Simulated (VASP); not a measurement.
# Al6W: single point with PBE

Al6W:

```
Al W
1.0
     5.70719    0.00000    0.00000
     0.00000    5.70719    0.00000
     0.00000    0.00000    4.71786
Al W
6 1
Cartesian
  2.8536 0.0000 2.7870
  0.0000 2.8536 2.7870
  4.0162 0.0000 0.4231
  1.6910 0.0000 0.4231
  0.0000 4.0162 0.4231
  0.0000 1.6910 0.4231
  2.8536 2.8536 -0.4568
```

The cell was generated, and may not be a known phase.

| Item | Value |
| --- | --- |
| Program | VASP 6.6.1 |
| Task | single point |
| Functional | PBE |
| Potentials or basis | VASP PAW PBE potentials, release 64 (Al, W_sv) |
| Cutoff | 500 eV |
| k mesh | 3 × 3 × 4 |
| Occupations | gaussian, width 0.2 eV |
| Spin | no spin polarisation |

| Quantity | Value |
| --- | --- |
| Pressure | 0.0 GPa |
| Largest force | 0.047 eV/Å |
| Band gap on the k mesh | zero (bands 16 and 17 overlap by 0.47 eV) |

Forces in eV/Å, atoms in the order of the input:
```
Al   0.000  0.000 -0.013
Al   0.000  0.000 -0.013
Al  -0.047  0.000  0.004
Al   0.047  0.000  0.004
Al   0.000 -0.047  0.004
Al   0.000  0.047  0.004
W    0.000  0.000  0.012
```

Levels at points of the mesh, in eV from the Fermi level:
| k point | band 13 | band 14 | band 15 | band 16 | band 17 | band 18 | band 19 | band 20 |
| --- | --- | --- | --- | --- | --- | --- | --- | --- |
| (0.00, 0.00, 0.00) | -1.46 | -0.56 | -0.56 | -0.44 | 0.32 | 0.32 | 0.77 | 1.36 |
| (0.00, 0.00, 0.50) | -1.79 | -1.64 | 0.19 | 0.19 | 0.36 | 0.93 | 1.12 | 1.57 |

It took 25 s on 1 thread of Intel Xeon 8481C, with other jobs on the host, peak memory 0.25 GiB.

Caveat: the k points lie up to 0.37 Å⁻¹ apart; spin-orbit coupling is left out, which moves the levels of the heavy elements.
